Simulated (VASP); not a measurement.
Input of a VASP 6.6.1 run:

Contents of INCAR:

```
SYSTEM = Al12HCl
PREC = Accurate
ENCUT = 400
EDIFF = 1E-6
ISMEAR = 0
SIGMA = 0.15
LREAL = .False.
LASPH = .True.
NELM = 120
ALGO = Normal
ISIF = 2
LWAVE = .False.
LCHARG = .False.
GGA = PS
NBANDS = 35
GGA_COMPAT = .False.
NELMDL = -8
```

The input KPOINTS:

```
Automatic mesh
0
Gamma
  3 3 1
  0 0 0
```

Contents of POSCAR:

```
Al12HCl
1.0
    5.7275650000      0.0000000000      0.0000000000
    2.8637820000      4.9602170000      0.0000000000
    0.0000000000      0.0000000000     17.6765370000
Al Cl H
12 1 1
Direct
    0.1666666208      0.1666667003      0.0565721668
    0.6666667081      0.1666667003      0.0565721668
    0.1666666712      0.6666665995      0.0565721668
    0.6666667585      0.6666665995      0.0565721668
   -0.1652926748      0.3326253670      0.1895425558
    0.3326803731      0.3326253670      0.1895436872
   -0.1666698378      0.8333526537      0.1876950785
    0.3344886321      0.8310376340      0.1891445140
    0.0024119649     -0.0013948987      0.3201332931
    0.4989948537     -0.0013969147      0.3201329536
   -0.0114451339      0.5228944621      0.3287502524
    0.5015977142      0.4968260461      0.3200601453
    0.0576692417      0.3847051450      0.4707851430
    0.1606899402      0.1787859281      0.4084787648
```

Potentials or basis: VASP PAW PBE potentials, release 64 (Al, Cl, H).

Launch:

```console
$ cat potpaw_PBE.64/Al/POTCAR potpaw_PBE.64/Cl/POTCAR potpaw_PBE.64/H/POTCAR > POTCAR
$ mpirun -np 1 vasp_std > vasp.out
```

**Question.** Estimate the largest force.

**Answer.** 0.070 eV/Å.

**Question.** What does it give for the band gap on the k mesh?

**Answer.** Zero (bands 22 and 23 overlap by 0.03 eV).

Forces on the atoms (eV/Å):
```
Al   0.000 -0.032  0.041
Al   0.000 -0.046  0.013
Al  -0.047  0.039 -0.035
Al   0.047  0.039 -0.035
Al   0.001  0.000  0.000
Al  -0.001  0.000  0.000
Al   0.000  0.000  0.000
Al   0.000  0.000 -0.001
Al   0.000  0.001  0.001
Al   0.000  0.001  0.001
Al   0.000 -0.005  0.004
Al   0.000 -0.001  0.003
Cl   0.000 -0.020 -0.018
H    0.000  0.023  0.025
```

Caveat: the k points lie up to 0.42 Å⁻¹ apart; there is no dipole correction, which matters where the two faces differ; the PAW data sets were made with another functional, which shifts forces and pressure a little.

Cost: the PBEsol single point behind this (14 atoms in its input) took 3.6 min of wall time on one MPI rank of Intel Xeon 8481C. The host was shared with other jobs, which can slow a run.
